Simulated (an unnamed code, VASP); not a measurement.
## AlGa3N4 in VASP and in the unnamed code

Contents of INCAR:

```
PREC = Accurate
ENCUT = 520
EDIFF = 1E-6
ISMEAR = 0
SIGMA = 0.05
LREAL = False
LASPH = True
NELM = 80
ALGO = Normal
ISIF = 2
LWAVE = False
LCHARG = False
GGA = PS
NBANDS = 41
```

KPOINTS

```
regular mesh
0
Gamma
  6 6 6
```

Contents of POSCAR:

```
AlGa3N4
1.0
    4.3634828591      0.0000000000      0.0000000000
    0.0000000000      4.4675774128      0.0000000000
    0.0000000000      0.0000000000      4.4675774128
Al Ga N
1 3 4
Direct
    0.0000000000      0.0000000000      0.0000000000
    0.4631343825      0.5000000673      0.0000000000
    0.5368656175      0.0000000000      0.4999994893
    0.0000000000      0.4999999327      0.5000005107
    0.7550465856      0.7436685412      0.2335759052
    0.7550462288      0.2563311435      0.7664241363
    0.2449537297      0.7664242732      0.7436686781
    0.2449534559      0.2335760421      0.2563312804
```

Input for the unnamed code:

```yaml
crystal:
  lattice:
    - [4.3634828591, 0.0, 0.0]
    - [0.0, 4.4675774128, 0.0]
    - [0.0, 0.0, 4.4675774128]
  atoms:
    - { symbol: Al, position: [0.0, 0.0, 0.0] }
    - { symbol: Ga, position: [0.4631343825, 0.5000000673, 0.0] }
    - { symbol: Ga, position: [0.5368656175, 0.0, 0.4999994893] }
    - { symbol: Ga, position: [0.0, 0.4999999327, 0.5000005107] }
    - { symbol: "N", position: [0.7550465856, 0.7436685412, 0.2335759052] }
    - { symbol: "N", position: [0.7550462288, 0.2563311435, 0.7664241363] }
    - { symbol: "N", position: [0.2449537297, 0.7664242732, 0.7436686781] }
    - { symbol: "N", position: [0.2449534559, 0.2335760421, 0.2563312804] }
basis:
  ecutwfc: 520.0
kpoints:
  mp_grid: { grid: [6, 6, 6] }
hamiltonian:
  xc: pbesol
  pseudopotentials: { kind: paw, paw: { folder: soft_1 } }
scf:
  occupations: { method: gaussian, width: 0.05 }
output:
  forces: true
  stress: true
  eigenvalues: true
  write_density: true
  write_potential: true
  elf: true
  volumetric_format: npy
```

Change from the starting cell: mode 4 frozen in at -0.165 Å, normal strain along x -0.0233.

Alike in both runs: task single point; functional PBEsol; k mesh 6 × 6 × 6; occupations gaussian, width 0.05 eV; no spin polarisation.

|  | VASP | unnamed code |
| --- | --- | --- |
| version | VASP 6.6.1 | unnamed code |
| potentials or method | VASP PAW PBE potentials, release 64 (Al, Ga_d, N) | scalar-relativistic, plane waves, PAW |
| plane-wave cutoff (eV) | 520 | 520 |
| valence electrons in the cell | 62 | 62 |

|  | VASP | unnamed code | unnamed code less VASP |
| --- | --- | --- | --- |
| gap on the k mesh at the Fermi level (eV) | 2.36 | 2.35 | -0.015 |
| least direct gap on the mesh (eV) | 2.36 | 2.35 | -0.015 |
| pressure (GPa) | 4.2 | 4.4 | +0.16 |
| traceless stress, the component that is largest in VASP (GPa) | 0.97 | 0.95 | -0.019 |
| rms of the force components (eV/Å) | 0.419 | 0.417 | -0.0013 |

VASP's potentials were made for PBE, not for PBEsol, and the unnamed code warns of the same on its side. Atom by atom the forces differ by 0.007 eV/Å (rms over components). The unnamed code's warnings: structure snapped to symmetry.

Run times:

|  | VASP | unnamed code |
| --- | --- | --- |
| wall time | not given | 28 s |
| run on | 1 core | 2 threads |
| processor | Intel Xeon 6975P-C (Granite Rapids) | Arm Neoverse N1 |
| launch command | `mpirun -np 1 vasp_std > vasp.out` | `dft run input.yaml --threads 2 --pin off --max-ram 4096MiB --backend cpu --events-out ev --progress --plain --runs-dir out` |

Each run was timed once on a host shared with other jobs, which can slow it. A run may also have computed things that aren't shown. The unnamed code was a development build.
